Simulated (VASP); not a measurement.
The system is Au.

```
Au
1.0
    -1.65226    1.65226    1.65226
     1.65226   -1.65226    1.65226
     1.65226    1.65226   -1.65226
Au
1
Direct
  0.00000 0.00000 0.00000
```

This isn't the form of Au at room conditions, which is fcc.

Base run:

```yaml
Program: VASP 6.6.1
Functional: r2SCAN
Potentials_or_basis: VASP PAW PBE potentials, release 64 (Au)
Cutoff: 550 eV
k_mesh: 18 × 18 × 18
Occupations: gaussian, width 0.05 eV
Spin: no spin polarisation
```

Its results: band gap on the k mesh zero (an odd number of electrons rules out a gap without spin polarisation); pressure -3.6 GPa.

Problem. The run is repeated on the same cell with these changes: functional from r2SCAN to PBE; cutoff from 550 eV to 500 eV; k mesh from 18 × 18 × 18 to 8 × 8 × 8. What comes out?

Solution. Band gap on the k mesh zero (an odd number of electrons rules out a gap without spin polarisation); pressure -0.3 GPa.

Several settings changed at once.

Caveats: spin-orbit coupling is left out, which moves the levels of the heavy elements; the cell stands under tension (at least some runs); the PAW data sets were made with another functional, which shifts forces and pressure a little (at least some runs).

Wall times: PBE single point, 6 s; r2SCAN single point, 2 min. They ran on one MPI rank of Intel Xeon 8481C. Launch command: `mpirun -np 1 vasp_std > vasp.out`. The times give a sense of scale, and aren't a controlled comparison. The hosts were shared, so the times are rough.
